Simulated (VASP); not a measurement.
A run of VASP 6.6.1:

The input INCAR:

```
  ALGO = Normal
  EDIFF = 1E-6
  ENCUT = 500
  GGA = PS
  GGA_COMPAT = False
  ISIF = 2
  ISMEAR = -1
  ISPIN = 2
  LASPH = True
  LCHARG = False
  LMAXMIX = 4
  LORBIT = 11
  LREAL = False
  LWAVE = False
  MAGMOM = 2.46 -0.38
  NBANDS = 25
  NELM = 200
  NUPDOWN = 1.9
  PREC = Accurate
  SIGMA = 0.05
```

KPOINTS

```
k-points
0
Gamma
  9 9 9
```

Contents of POSCAR:

```
MnRh
1.0
    3.0440000000      0.0000000000      0.0000000000
    0.0000000000      3.0440000000      0.0000000000
    0.0000000000      0.0000000000      3.0440000000
Mn Rh
1 1
Direct
    0.0000000000      0.0000000000      0.0000000000
    0.5000000000      0.5000000000      0.5000000000
```

Potentials or basis: VASP PAW PBE potentials, release 64 (Mn_pv, Rh_pv).

Launch:

```sh
$ cat potpaw_PBE.64/Mn_pv/POTCAR potpaw_PBE.64/Rh_pv/POTCAR > POTCAR
$ mpirun -np 1 vasp_std > vasp.out
```

Hardware: 1 thread of Intel Xeon 8481C, with other jobs on the host.

**Question.** How long does it take, and how much memory?

**Answer.** Wall time 25 s on 1 thread of Intel Xeon 8481C, with other jobs on the host, peak memory 0.17 GiB. Counts: scf iterations 15, k points 35.
